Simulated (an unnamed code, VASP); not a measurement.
One calculation of P, two programs

File INCAR:

```
SYSTEM = P
PREC = Accurate
ENCUT = 600
EDIFF = 1E-7
ISMEAR = 0
SIGMA = 0.1
LREAL = .False.
LASPH = .True.
NELM = 100
ALGO = Normal
ISIF = 3
LWAVE = .False.
LCHARG = .False.
GGA = PE
IBRION = 2
NSW = 100
EDIFFG = -0.01
```

KPOINTS

```
regular mesh
0
Gamma
  21 21 18
  0 0 0
```

POSCAR

```
P
1.0
    3.2989391212      0.0000000000      0.0000000000
   -1.6494695606      2.8569650845      0.0000000000
    0.0000000000      0.0000000000      3.2153378347
P
2
Direct
    0.3333333333      0.6666666667      0.2500000000
    0.6666666667      0.3333333333      0.7500000000
```

Input for the unnamed code:

```yaml
crystal:
  lattice:
    - [3.2989391212, 0.0, 0.0]
    - [-1.6494695606, 2.8569650845, 0.0]
    - [0.0, 0.0, 3.2153378347]
  atoms:
    - { symbol: P, position: [0.3333333333, 0.6666666667, 0.25] }
    - { symbol: P, position: [0.6666666667, 0.3333333333, 0.75] }
basis:
  ecutwfc: 420
kpoints:
  mp_grid: { grid: [21, 21, 18] }
hamiltonian:
  xc: pbe
scf:
  occupations: { method: gaussian, width: 0.1 }
output:
  forces: true
  stress: true
  eigenvalues: true
relax:
  adjacent_minimum: "off"
  f_tol: 0.01
  max_steps: 80
  cell: { stress_tol: 0.05 }
```

Alike in both runs: task relaxation of cell and atoms; functional PBE; k mesh 21 × 21 × 18; occupations gaussian, width 0.1 eV; no spin polarisation.

|  | VASP | unnamed code |
| --- | --- | --- |
| version | VASP 6.6.1 | unnamed code |
| potentials or method | VASP PAW PBE potentials, release 64 (P) | scalar-relativistic, plane waves, PAW |
| plane-wave cutoff (eV) | 600 | 420 |
| valence electrons in the cell | 10 | 10 |

|  | VASP | unnamed code | unnamed code less VASP |
| --- | --- | --- | --- |
| gap on the k mesh at the Fermi level, each at its own relaxed structure (eV) | none | none | - |
| relaxed volume (Å³/atom) | 15.13 | 15.15 | +0.023 |
| relaxed length of the cell vector where the two differ most in proportion (Å) | 3.219 | 3.221 | +0.0018 |

A gap of «none» marks a metal or a gap that the smearing closes.
